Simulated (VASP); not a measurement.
# Ag in VASP: further runs

Ag is run at these levels: PBE; tasks: single point.

All numbers are computed with VASP 6.6.1; they aren't measurements. Logs are shortened: lines on timing, memory, paths and dates and some standing lists are left out, and cuts for length are marked.

## Step 1: The cell of the first run

The cell holds a slab with vacuum, 1 atom: a = 2.797 Å, b = 2.797 Å, c = 23.800 Å, α = 90.00°, β = 90.00°, γ = 120.00°.

## Step 2: Single point, PBE

File INCAR:

```
SYSTEM = Ag
  PREC = Accurate
  ENCUT = 400
  EDIFF = 1E-6
  ISMEAR = -1
  SIGMA = 0.05
  LREAL = .False.
  LASPH = .True.
  NELM = 120
  ALGO = Normal
  ISIF = 2
  LWAVE = .False.
  LCHARG = .False.
  LDIPOL = .True.
  IDIPOL = 3
  DIPOL = 0.5 0.5 0.462
  GGA = PE
  NBANDS = 12
  GGA_COMPAT = .False.
  NELMDL = -8
```

File KPOINTS:

```
regular mesh
0
Gamma
  12 12 1
  0 0 0
```

File POSCAR:

```
Ag
1.0
    2.7971058870      0.0000000000      0.0000000000
   -1.3985529435      2.4223647552      0.0000000000
    0.0000000000      0.0000000000     23.8000000000
Ag
1
Direct
    0.0000000000      0.0000000000      0.4621848740
```

Potentials or basis: VASP PAW PBE potentials, release 64 (Ag).

Command:

```bash
> cat potpaw_PBE.64/Ag/POTCAR > POTCAR
> mpirun -np 1 vasp_std > vasp.out
```

OUTCAR:

```text
SYSTEM = Ag
   PREC = Accurate
   ENCUT = 400
   EDIFF = 1E-6
   ISMEAR = -1
   LREAL = .False.
   LASPH = .True.
   NELM = 120
   ISIF = 2
   GGA = PE
   NELMDL = -8

 ion  position               nearest neighbor table
   1  0.000  0.000  0.462-

  LATTYP: Found a hexagonal cell.
 ALAT       =     2.7971058870
 C/A-ratio  =     8.5087947906

  Lattice vectors:

 A1 = (   2.7971058870,   0.0000000000,   0.0000000000)
 A2 = (  -1.3985529435,   2.4223647552,   0.0000000000)
 A3 = (   0.0000000000,   0.0000000000,  23.8000000000)

Analysis of symmetry for initial positions (statically):
=====================================================================
 Subroutine PRICEL returns:
 Original cell was already a primitive cell.

 Routine SETGRP: Setting up the symmetry group for a
 hexagonal supercell.

 Subroutine GETGRP returns: Found 24 space group operations
 (whereof 12 operations were pure point group operations)
 out of a pool of 24 trial point group operations.

The static configuration has the point symmetry C_6v.
 The point group associated with its full space group is D_6h.

Analysis of symmetry for dynamics (positions and initial velocities):
=====================================================================
 Subroutine PRICEL returns:
 Original cell was already a primitive cell.

 Routine SETGRP: Setting up the symmetry group for a
 hexagonal supercell.

 Subroutine GETGRP returns: Found 24 space group operations
 (whereof 12 operations were pure point group operations)
 out of a pool of 24 trial point group operations.

The dynamic configuration has the point symmetry C_6v.
 The point group associated with its full space group is D_6h.

 Subroutine INISYM returns: Found 24 space group operations
 (whereof 12 operations are pure point group operations),
 and found     1 'primitive' translations

----------------------------------------------------------------------------------------

                                     Primitive cell

  volume of cell :     161.2595

  direct lattice vectors                    reciprocal lattice vectors
     2.797105887  0.000000000  0.000000000     0.357512386  0.206409872  0.000000000
    -1.398552943  2.422364755  0.000000000     0.000000000  0.412819745  0.000000000
     0.000000000  0.000000000 23.800000000     0.000000000  0.000000000  0.042016807

  length of vectors
     2.797105887  2.797105887 23.800000000     0.412819745  0.412819745  0.042016807

  position of ions in fractional coordinates (direct lattice)
     0.000000000  0.000000000  0.462184874

  ion indices of the primitive-cell ions
   primitive index   ion index
                 1           1

----------------------------------------------------------------------------------------

 KPOINTS: regular mesh

Automatic generation of k-mesh.
 Grid dimensions read from file:
 generate k-points for:   12   12    1

 Generating k-lattice:

  Cartesian coordinates                     Fractional coordinates (reciprocal lattice)
     0.029792699  0.017200823  0.000000000     0.083333333  0.000000000  0.000000000
     0.000000000  0.034401645  0.000000000     0.000000000  0.083333333  0.000000000
     0.000000000  0.000000000  0.042016807     0.000000000  0.000000000  1.000000000

  Length of vectors
     0.034401645  0.034401645  0.042016807

  Shift w.r.t. Gamma in fractional coordinates (k-lattice)
     0.000000000  0.000000000  0.000000000

 Subroutine IBZKPT returns following result:
 ===========================================

 Found     19 irreducible k-points:

 Following reciprocal coordinates:
            Coordinates               Weight
  0.000000  0.000000  0.000000      1.000000
  0.083333  0.000000  0.000000      6.000000
  0.166667  0.000000  0.000000      6.000000
  0.250000 -0.000000  0.000000      6.000000
  0.333333  0.000000  0.000000      6.000000
  0.416667  0.000000  0.000000      6.000000
[... 11 lines left out ...]
  0.333333  0.250000  0.000000     12.000000
  0.333333  0.333333  0.000000      2.000000
   k-points           NKPTS =     19   k-points in BZ     NKDIM =     19   number of bands    NBANDS=     12
   number of dos      NEDOS =    301   number of ions     NIONS =      1
   total plane-waves  NPLWV =  51840
   dimension x,y,z NGX =    18 NGY =   18 NGZ =  160
   dimension x,y,z NGXF=    36 NGYF=   36 NGZF=  320
   ions per type =               1
   NGX,Y,Z   is equivalent  to a cutoff of  10.70, 10.70, 11.18 a.u.
   NGXF,Y,Z  is equivalent  to a cutoff of  21.40, 21.40, 22.35 a.u.
 SYSTEM =  Ag
   PREC   = accura    normal or accurate (medium, high low for compatibility)
   ISTART =      0    job   : 0-new  1-cont  2-samecut
   ICHARG =      2    charge: 1-file 2-atom 10-const
   ISPIN  =      1    spin polarized calculation?
   LNONCOLLINEAR =      F non collinear calculations
   LSORBIT =      F    spin-orbit coupling
   LASPH  =      T    aspherical Exc in radial PAW
   ENCUT  =  400.0 eV  29.40 Ry    5.42 a.u.   4.56  4.56 38.81*2*pi/ulx,y,z
   NELM   =    120;   NELMIN=  2; NELMDL= -8     # of ELM steps
   EDIFF  = 0.1E-05   stopping-criterion for ELM
   LREAL  =      F    real-space projection
   EDIFFG = 0.1E-04   stopping-criterion for IOM
   NSW    =      0    number of steps for IOM
   IBRION =     -1    ionic relax: 0-MD 1-quasi-New 2-CG
   NFREE  =      0    steps in history (QN), initial steepest desc. (CG)
   ISIF   =      2    stress and relaxation
   ISYM   =      2    0-nonsym 1-usesym 2-fastsym
   POTIM  = 0.5000    time-step for ionic-motion
   TEBEG  =    0.0;   TEEND  =   0.0 temperature during run
   PSTRESS=    0.0 pullay stress
   NELECT =      11.0000    total number of electrons
   NUPDOWN=      -1.0000    fix difference up-down
   EMIN   =  10.00;   EMAX   =-10.00  energy-range for DOS
   EFERMI =   0.00;   METHOD = LEGACY
   ISMEAR =    -1;   SIGMA  =   0.05  broadening in eV -4-tet -1-fermi 0-gaus
   EFERMI_NEDOS =   21; number of points for ismear=-14 and -15
   IALGO  =     38    algorithm
   IMIX   =      4    mixing-type and parameters
     AMIX     =   0.40;   BMIX     =  1.00
     AMIX_MAG =   1.60;   BMIX_MAG =  1.00
  volume/ion in A,a.u.               =     161.26      1088.23
  Fermi-wavevector in a.u.,A,eV,Ry     =   0.668904  1.264046  6.087693  0.447433
  Thomas-Fermi vector in A             =   1.743957
   LORBIT       =      0    0 simple, 1 ext, 2 COOP (PROOUT), +10 PAW based schemes
   GGA     = PE    functional components
   LHFCALC =     F    Hartree Fock is set to
   AEXX    =    0.0000 exact exchange contribution
   IVDW    =     0    specifies the selected vdW correction
   LEPSILON=     F    determine dielectric tensor
   LRPA    =     F    only Hartree local field effects (RPA)
 non-spin polarized calculation
  energy-cutoff  :      400.00
  volume of cell :      161.26
 maximum number of plane-waves:      2974
   NGX =  9   NGY =  9   NGZ = 77

 dipolmoment           0.000000      0.000000     -0.000023 electrons x Angstroem

 number of electron      10.9999992 magnetization

 dipolmoment           0.000000      0.000000      0.000001 electrons x Angstroem

 Free energy of the ion-electron system (eV)
  ---------------------------------------------------
  ext. energy  EPLUGINS =         0.00000000
  ---------------------------------------------------
  free energy    TOTEN  =        -2.21046848 eV

  energy without entropy =       -2.20206769  energy(sigma->0) =       -2.20626808

 E-fermi :  -3.1578     XC(G=0):  -1.9288

 val. band max:       -3.2132445344   @ k =   0.2500   0.1667   0.0000
 cond. band min:      -3.0767286122   @ k =   0.3333   0.0833   0.0000
 fundamental gap:      0.1365159222
 Fermi energy:        -3.1578407820

 k-point     1 :       0.0000    0.0000    0.0000
  band No.  band energies     occupation
      1      -9.0983      2.00000
      2      -7.3333      2.00000
      3      -7.3333      2.00000
      4      -6.4677      2.00000
      5      -6.0137      2.00000
      6      -6.0137      2.00000
      7      -2.2388      0.00000
      8       1.0743      0.00000
      9       1.5015      0.00000
     10       1.5540      0.00000
     11       2.4309      0.00000
     12       2.7548      0.00000

 k-point     2 :       0.0833    0.0000    0.0000
  band No.  band energies     occupation
      1      -8.9080      2.00000
      2      -7.3981      2.00000
      3      -7.2198      2.00000
      4      -6.3864      2.00000
      5      -6.1975      2.00000
      6      -6.0365      2.00000
      7      -1.9345      0.00000
      8       1.2466      0.00000
      9       1.6860      0.00000
     10       1.7297      0.00000
     11       2.6176      0.00000
     12       2.9278      0.00000

 k-point     3 :       0.1667    0.0000    0.0000
  band No.  band energies     occupation
      1      -8.4694      2.00000
      2      -7.4759      2.00000
      3      -6.8989      2.00000
      4      -6.6131      2.00000
      5      -6.1135      2.00000
      6      -6.0983      2.00000
      7      -1.1428      0.00000
      8       1.7636      0.00000
      9       2.2359      0.00000
     10       2.2572      0.00000
     11       3.1741      0.00000
     12       3.4471      0.00000
[... 211 lines left out ...]
 k-point    18 :       0.3333    0.2500    0.0000
  band No.  band energies     occupation
      1      -7.7915      2.00000
      2      -7.4325      2.00000
      3      -6.9056      2.00000
      4      -6.8267      2.00000
      5      -6.2766      2.00000
      6       0.6895      0.00000
      7       3.2813      0.00000
      8       5.0006      0.00000
      9       5.5118      0.00000
     10       7.5538      0.00000
     11       7.6041      0.00000
     12       8.1022      0.00000

 k-point    19 :       0.3333    0.3333    0.0000
  band No.  band energies     occupation
      1      -7.2731      2.00000
      2      -7.2731      2.00000
      3      -7.2028      2.00000
      4      -7.2028      2.00000
      5      -6.3340      2.00000
      6       2.9452      0.00000
      7       2.9452      0.00000
      8       3.1404      0.00000
      9       6.0584      0.00000
     10       7.9487      0.00000
     11       7.9487      0.00000
     12       9.4292      0.00000

------------------------ aborting loop because EDIFF is reached ----------------------------------------

 vacuum level on the upper side and lower side of the slab       (xc-potential included)        -0.014        -0.014

  FORCE on cell =-STRESS in cart. coord.  units (eV):
  Direction    XX          YY          ZZ          XY          YZ          ZX
  --------------------------------------------------------------------------------------
  -------------------------------------------------------------------------------------
  Total       -0.0686103     -0.0686103     -0.0493740     -0.0000000      0.0000000      0.0000000
  in kB       -0.6816706     -0.6816706     -0.4905506     -0.0000000      0.0000000      0.0000000
  external PRESSURE =      -0.6179640 kB  Pullay stress =       0.0000000 kB

 VOLUME and BASIS-vectors are now :
 -----------------------------------------------------------------------------
  energy-cutoff  :      400.00
  volume of cell :      161.26
      direct lattice vectors                 reciprocal lattice vectors
     2.797105887  0.000000000  0.000000000     0.357512386  0.206409872  0.000000000
    -1.398552943  2.422364755  0.000000000     0.000000000  0.412819745  0.000000000
     0.000000000  0.000000000 23.800000000     0.000000000  0.000000000  0.042016807

 POSITION                                       TOTAL-FORCE (eV/Angst)
 -----------------------------------------------------------------------------------
      0.00000      0.00000     11.00000         0.000000      0.000000      0.000000
 -----------------------------------------------------------------------------------
    total drift:                               -0.000000     -0.000000      0.000005

  FREE ENERGIE OF THE ION-ELECTRON SYSTEM (eV)
  ---------------------------------------------------
  free  energy   TOTEN  =        -2.2104684782 eV

  energy  without entropy=       -2.2020676908  energy(sigma->0) =       -2.20626808

 vacuum level on the upper side and lower side of the slab         1.328         1.329
```

Run time: 29 s. Hardware: 1 thread of Intel Xeon (Emerald Rapids), shared host; peak memory 0.21 GiB.

What came out:

```yaml
Free_energy: -2.2105 eV
Band_gap_on_the_k_mesh: zero (an odd number of electrons rules out a gap without spin polarisation)
```

(Continued in part 2 of 2.)

The gap in the log of VASP goes by the Fermi energy; the results here count the filled bands.